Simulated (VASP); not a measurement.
# SnTe (Fm-3m) in VASP: a series of runs

SnTe is run at these levels: PBE+D4, PBEsol; tasks: single point, relaxation of cell and atoms.

Everything below comes from runs of VASP 6.6.1. Logs are shortened: lines on timing, memory, paths and dates and some standing lists are left out, and cuts for length are marked.

### Step 1. The cell of the first run

Symmetry: Fm-3m, No. 225, cubic system. The conventional cell has a = 6.302 Å, b = 6.302 Å, c = 6.302 Å, α = 90.00°, β = 90.00°, γ = 90.00°. Within 4.1 Å of Sn (site symmetry m-3m) lie 6 Te at 3.15 Å. Te (site symmetry m-3m) has 6 Sn at 3.15 Å within 4.1 Å.

### Step 2. Single point, PBE+D4

INCAR

```
SYSTEM = SnTe
ALGO = Normal
EDIFF = 1E-6
ENCUT = 500
GGA = PE
GGA_COMPAT = .False.
ISIF = 2
ISMEAR = 1
IVDW = 13
LASPH = .True.
LCHARG = .True.
LELF = .True.
LREAL = .False.
LVHAR = .True.
LWAVE = .False.
NBANDS = 17
NELM = 120
PREC = Accurate
SIGMA = 0.01
```

KPOINTS

```
k-points
0
Gamma
  5 5 5
  0 0 0
```

POSCAR

```
SnTe
1.0
    0.0000000000      3.1508500000      3.1508500000
    3.1508500000      0.0000000000      3.1508500000
    3.1508500000      3.1508500000      0.0000000000
Sn Te
1 1
Direct
    0.0000000000      0.0000000000      0.0000000000
    0.5000000000      0.5000000000      0.5000000000
```

Potentials or basis: VASP PAW PBE potentials, release 64 (Sn_d, Te).

On the command line:

```sh
cat potpaw_PBE.64/Sn_d/POTCAR potpaw_PBE.64/Te/POTCAR > POTCAR
mpirun -np 1 vasp_std > vasp.out
```

OUTCAR:

```text
SYSTEM = SnTe
   EDIFF = 1E-6
   ENCUT = 500
   GGA = PE
   ISIF = 2
   ISMEAR = 1
   IVDW = 13
   LASPH = .True.
   LREAL = .False.
   NELM = 120
   PREC = Accurate

 ion  position               nearest neighbor table
   1  0.000  0.000  0.000-   2 3.15   2 3.15   2 3.15   2 3.15   2 3.15   2 3.15
   2  0.500  0.500  0.500-   1 3.15   1 3.15   1 3.15   1 3.15   1 3.15   1 3.15

  LATTYP: Found a face centered cubic cell.
 ALAT       =     6.3017000000

  Lattice vectors:

 A1 = (   0.0000000000,   3.1508500000,   3.1508500000)
 A2 = (   3.1508500000,   0.0000000000,   3.1508500000)
 A3 = (   3.1508500000,   3.1508500000,   0.0000000000)

Analysis of symmetry for initial positions (statically):
=====================================================================
 Subroutine PRICEL returns:
 Original cell was already a primitive cell.

 Routine SETGRP: Setting up the symmetry group for a
 face centered cubic supercell.

 Subroutine GETGRP returns: Found 48 space group operations
 (whereof 48 operations were pure point group operations)
 out of a pool of 48 trial point group operations.

The static configuration has the point symmetry O_h .

Analysis of symmetry for dynamics (positions and initial velocities):
=====================================================================
 Subroutine PRICEL returns:
 Original cell was already a primitive cell.

 Routine SETGRP: Setting up the symmetry group for a
 face centered cubic supercell.

 Subroutine GETGRP returns: Found 48 space group operations
 (whereof 48 operations were pure point group operations)
 out of a pool of 48 trial point group operations.

The dynamic configuration has the point symmetry O_h .

 Subroutine INISYM returns: Found 48 space group operations
 (whereof 48 operations are pure point group operations),
 and found     1 'primitive' translations

----------------------------------------------------------------------------------------

                                     Primitive cell

  volume of cell :      62.5624

  direct lattice vectors                    reciprocal lattice vectors
     0.000000000  3.150850000  3.150850000    -0.158687338  0.158687338  0.158687338
     3.150850000  0.000000000  3.150850000     0.158687338 -0.158687338  0.158687338
     3.150850000  3.150850000  0.000000000     0.158687338  0.158687338 -0.158687338

  length of vectors
     4.455974803  4.455974803  4.455974803     0.274854533  0.274854533  0.274854533

  position of ions in fractional coordinates (direct lattice)
     0.000000000  0.000000000  0.000000000
     0.500000000  0.500000000  0.500000000

  ion indices of the primitive-cell ions
   primitive index   ion index
                 1           1
                 2           2

----------------------------------------------------------------------------------------

 KPOINTS: k-points

Automatic generation of k-mesh.
 Grid dimensions read from file:
 generate k-points for:    5    5    5

 Generating k-lattice:

  Cartesian coordinates                     Fractional coordinates (reciprocal lattice)
    -0.031737468  0.031737468  0.031737468     0.200000000  0.000000000  0.000000000
     0.031737468 -0.031737468  0.031737468     0.000000000  0.200000000  0.000000000
     0.031737468  0.031737468 -0.031737468     0.000000000  0.000000000  0.200000000

  Length of vectors
     0.054970907  0.054970907  0.054970907

  Shift w.r.t. Gamma in fractional coordinates (k-lattice)
     0.000000000  0.000000000  0.000000000

 Subroutine IBZKPT returns following result:
 ===========================================

 Found     10 irreducible k-points:

 Following reciprocal coordinates:
            Coordinates               Weight
  0.000000  0.000000  0.000000      1.000000
  0.200000  0.000000  0.000000      8.000000
  0.400000  0.000000  0.000000      8.000000
  0.200000  0.200000  0.000000      6.000000
  0.400000  0.200000  0.000000     24.000000
 -0.400000  0.200000  0.000000     24.000000
 -0.200000  0.200000  0.000000     12.000000
  0.400000  0.400000  0.000000      6.000000
 -0.400000  0.400000  0.000000     12.000000
 -0.400000  0.400000  0.200000     24.000000
   k-points           NKPTS =     10   k-points in BZ     NKDIM =     10   number of bands    NBANDS=     17
   number of dos      NEDOS =    301   number of ions     NIONS =      2
   total plane-waves  NPLWV =  32768
   dimension x,y,z NGX =    32 NGY =   32 NGZ =   32
   dimension x,y,z NGXF=    64 NGYF=   64 NGZF=   64
   ions per type =               1   1
   NGX,Y,Z   is equivalent  to a cutoff of  11.94, 11.94, 11.94 a.u.
   NGXF,Y,Z  is equivalent  to a cutoff of  23.88, 23.88, 23.88 a.u.
 SYSTEM =  SnTe
   PREC   = accura    normal or accurate (medium, high low for compatibility)
   ISTART =      0    job   : 0-new  1-cont  2-samecut
   ICHARG =      2    charge: 1-file 2-atom 10-const
   ISPIN  =      1    spin polarized calculation?
   LNONCOLLINEAR =      F non collinear calculations
   LSORBIT =      F    spin-orbit coupling
   LASPH  =      T    aspherical Exc in radial PAW
   ENCUT  =  500.0 eV  36.75 Ry    6.06 a.u.   8.12  8.12  8.12*2*pi/ulx,y,z
   NELM   =    120;   NELMIN=  2; NELMDL= -5     # of ELM steps
   EDIFF  = 0.1E-05   stopping-criterion for ELM
   LREAL  =      F    real-space projection
   EDIFFG = 0.1E-04   stopping-criterion for IOM
   NSW    =      0    number of steps for IOM
   IBRION =     -1    ionic relax: 0-MD 1-quasi-New 2-CG
   NFREE  =      0    steps in history (QN), initial steepest desc. (CG)
   ISIF   =      2    stress and relaxation
   ISYM   =      2    0-nonsym 1-usesym 2-fastsym
   POTIM  = 0.5000    time-step for ionic-motion
   TEBEG  =    0.0;   TEEND  =   0.0 temperature during run
   PSTRESS=    0.0 pullay stress
   NELECT =      20.0000    total number of electrons
   NUPDOWN=      -1.0000    fix difference up-down
   EMIN   =  10.00;   EMAX   =-10.00  energy-range for DOS
   EFERMI =   0.00;   METHOD = LEGACY
   ISMEAR =     1;   SIGMA  =   0.01  broadening in eV -4-tet -1-fermi 0-gaus
   EFERMI_NEDOS =   21; number of points for ismear=-14 and -15
   IALGO  =     38    algorithm
   IMIX   =      4    mixing-type and parameters
     AMIX     =   0.40;   BMIX     =  1.00
     AMIX_MAG =   1.60;   BMIX_MAG =  1.00
  volume/ion in A,a.u.               =      31.28       211.10
  Fermi-wavevector in a.u.,A,eV,Ry     =   1.119387  2.115336 17.048485  1.253028
  Thomas-Fermi vector in A             =   2.256026
   LORBIT       =      0    0 simple, 1 ext, 2 COOP (PROOUT), +10 PAW based schemes
   GGA     = PE    functional components
   LHFCALC =     F    Hartree Fock is set to
   AEXX    =    0.0000 exact exchange contribution
   IVDW    =    13    specifies the selected vdW correction
   LEPSILON=     F    determine dielectric tensor
   LRPA    =     F    only Hartree local field effects (RPA)
 non-spin polarized calculation
 Methfessel and Paxton  Order N= 1 SIGMA  =   0.01
  energy-cutoff  :      500.00
  volume of cell :       62.56
 maximum number of plane-waves:      1639
   NGX = 17   NGY = 17   NGZ = 17

 number of electron      20.0000011 magnetization

 Free energy of the ion-electron system (eV)
  ---------------------------------------------------
  ext. energy  EPLUGINS =         0.00000000
  ---------------------------------------------------
  free energy    TOTEN  =        -7.54752007 eV

  energy without entropy =       -7.54752007  energy(sigma->0) =       -7.54752007

 E-fermi :   6.7003     XC(G=0):  -9.5008

 val. band max:        6.6138945772   @ k =  -0.2000   0.2000   0.0000
 cond. band min:       7.5327381117   @ k =   0.4000   0.0000   0.0000
 fundamental gap:      0.9188435345
 Fermi energy:         6.7002628534

 k-point     1 :       0.0000    0.0000    0.0000
  band No.  band energies     occupation
      1     -14.9584      2.00000
      2     -14.9584      2.00000
      3     -14.9520      2.00000
      4     -14.9520      2.00000
      5     -14.9520      2.00000
      6      -5.8539      2.00000
[... 9 lines left out ...]
     16      11.7033      0.00000
     17      13.7753      0.00000

 k-point     2 :       0.2000    0.0000    0.0000
  band No.  band energies     occupation
      1     -14.9599      2.00000
      2     -14.9599      2.00000
      3     -14.9514      2.00000
      4     -14.9498      2.00000
      5     -14.9498      2.00000
      6      -5.5248      2.00000
[... 9 lines left out ...]
     16      12.4947      0.00000
     17      15.8944      0.00000

 k-point     3 :       0.4000    0.0000    0.0000
  band No.  band energies     occupation
      1     -14.9630      2.00000
      2     -14.9630      2.00000
      3     -14.9505      2.00000
      4     -14.9457      2.00000
      5     -14.9457      2.00000
      6      -4.7643      2.00000
[... 9 lines left out ...]
     16      14.6159      0.00000
     17      16.9238      0.00000

 k-point     4 :       0.2000    0.2000    0.0000
  band No.  band energies     occupation
      1     -14.9637      2.00000
      2     -14.9567      2.00000
      3     -14.9533      2.00000
      4     -14.9483      2.00000
      5     -14.9483      2.00000
      6      -5.4185      2.00000
[... 9 lines left out ...]
     16      13.6614      0.00000
     17      14.2621      0.00000

 k-point     5 :       0.4000    0.2000    0.0000
  band No.  band energies     occupation
      1     -14.9674      2.00000
      2     -14.9581      2.00000
      3     -14.9523      2.00000
      4     -14.9458      2.00000
      5     -14.9446      2.00000
      6      -4.7952      2.00000
[... 9 lines left out ...]
     16      15.6435      0.00000
     17      16.5868      0.00000

 k-point     6 :      -0.4000    0.2000    0.0000
  band No.  band energies     occupation
      1     -14.9660      2.00000
      2     -14.9614      2.00000
      3     -14.9491      2.00000
      4     -14.9463      2.00000
      5     -14.9446      2.00000
      6      -4.4331      2.00000
[... 9 lines left out ...]
     16      14.5755      0.00000
     17      17.4176      0.00000

 k-point     7 :      -0.2000    0.2000    0.0000
  band No.  band energies     occupation
      1     -14.9622      2.00000
      2     -14.9615      2.00000
      3     -14.9504      2.00000
      4     -14.9481      2.00000
      5     -14.9468      2.00000
      6      -5.0377      2.00000
[... 9 lines left out ...]
     16      15.0456      0.00000
     17      15.4610      0.00000

 k-point     8 :       0.4000    0.4000    0.0000
  band No.  band energies     occupation
      1     -14.9739      2.00000
      2     -14.9554      2.00000
      3     -14.9541      2.00000
      4     -14.9422      2.00000
      5     -14.9422      2.00000
      6      -4.4789      2.00000
[... 9 lines left out ...]
     16      16.5985      0.00000
     17      17.5292      0.00000

 k-point     9 :      -0.4000    0.4000    0.0000
  band No.  band energies     occupation
      1     -14.9728      2.00000
      2     -14.9562      2.00000
      3     -14.9532      2.00000
      4     -14.9430      2.00000
      5     -14.9421      2.00000
      6      -4.2319      2.00000
[... 9 lines left out ...]
     16      15.8680      0.00000
     17      17.7542      0.00000

 k-point    10 :      -0.4000    0.4000    0.2000
  band No.  band energies     occupation
      1     -14.9695      2.00000
      2     -14.9586      2.00000
      3     -14.9507      2.00000
      4     -14.9463      2.00000
      5     -14.9423      2.00000
      6      -4.3202      2.00000
[... 9 lines left out ...]
     16      16.5670      0.00000
     17      16.6152      0.00000

------------------------ aborting loop because EDIFF is reached ----------------------------------------

  DFT-D4 for vdW energy calculation

  Edisp (eV):   -0.88083

  FORCE on cell =-STRESS in cart. coord.  units (eV):
  Direction    XX          YY          ZZ          XY          YZ          ZX
  --------------------------------------------------------------------------------------
  -------------------------------------------------------------------------------------
  Total      -0.00755    -0.00755    -0.00755     0.00000     0.00000    -0.00000
  in kB      -0.19344    -0.19344    -0.19344     0.00000     0.00000    -0.00000
  external pressure =       -0.19 kB  Pullay stress =        0.00 kB

 VOLUME and BASIS-vectors are now :
 -----------------------------------------------------------------------------
  energy-cutoff  :      500.00
  volume of cell :       62.56
      direct lattice vectors                 reciprocal lattice vectors
     0.000000000  3.150850000  3.150850000    -0.158687338  0.158687338  0.158687338
     3.150850000  0.000000000  3.150850000     0.158687338 -0.158687338  0.158687338
     3.150850000  3.150850000  0.000000000     0.158687338  0.158687338 -0.158687338

 POSITION                                       TOTAL-FORCE (eV/Angst)
 -----------------------------------------------------------------------------------
      0.00000      0.00000      0.00000        -0.000000      0.000000      0.000000
      3.15085      3.15085      3.15085         0.000000      0.000000     -0.000000
 -----------------------------------------------------------------------------------
    total drift:                                0.000000     -0.000000     -0.000000

  FREE ENERGIE OF THE ION-ELECTRON SYSTEM (eV)
  ---------------------------------------------------
  free  energy   TOTEN  =        -8.4283494721 eV

  energy  without entropy=       -8.4283494721  energy(sigma->0) =       -8.42834947
```

Wall time 12 s (1 thread of Intel Xeon 6975P-C (Granite Rapids), shared host); peak memory 0.17 GiB.

Results:

```yaml
Free_energy: -8.4283 eV
Pressure: 0.0 GPa
Dispersion_energy_per_atom: -0.440 eV
```

Caveat: this odd mesh misses L, so gap, dielectric constants and Born charges aren't listed; spin-orbit coupling is left out, which moves the levels of the heavy elements.

### Step 3. Single point, PBEsol

This run uses another cell than the first one, of 31.02 Å³/atom.

INCAR, as its differences from that of step 2:

```diff
@@ -4,3 +4,3 @@
 ENCUT = 500
-GGA = PE
+GGA = PS
 GGA_COMPAT = .False.
@@ -8,3 +8,2 @@
 ISMEAR = 1
-IVDW = 13
 LASPH = .True.
```

KPOINTS is that of step 2.

POSCAR

```
SnTe
1.0
    0.0000000000      3.1419044977      3.1419044977
    3.1419044977      0.0000000000      3.1419044977
    3.1419044977      3.1419044977      0.0000000000
Sn Te
1 1
Direct
    0.0000000000      0.0000000000      0.0000000000
    0.5000000000      0.5000000000      0.5000000000
```

Potentials or basis: VASP PAW PBE potentials, release 64 (Sn_d, Te).

On the command line:

```sh
cat potpaw_PBE.64/Sn_d/POTCAR potpaw_PBE.64/Te/POTCAR > POTCAR
mpirun -np 1 vasp_std > vasp.out
```

Wall time 12 s (1 thread of Intel Xeon 6975P-C (Granite Rapids), shared host); peak memory 0.17 GiB.

It converged, with:

```
Free energy : -8.3464 eV
Pressure    : 0.0 GPa
```

Levels at points of the mesh, in eV from the Fermi level:
```
           k point  band 7  band 8  band 9  band 10  band 11  band 12  band 13  band 14
(0.00, 0.00, 0.00)   -4.39   -1.87   -1.87    -1.87     3.64     3.64     3.64     4.99
```

Caveat: this odd mesh misses L, so gap, dielectric constants and Born charges aren't listed; the PAW data sets were made with another functional, which shifts forces and pressure a little; spin-orbit coupling is left out, which moves the levels of the heavy elements.

(Part 1 of 2 ends here.)
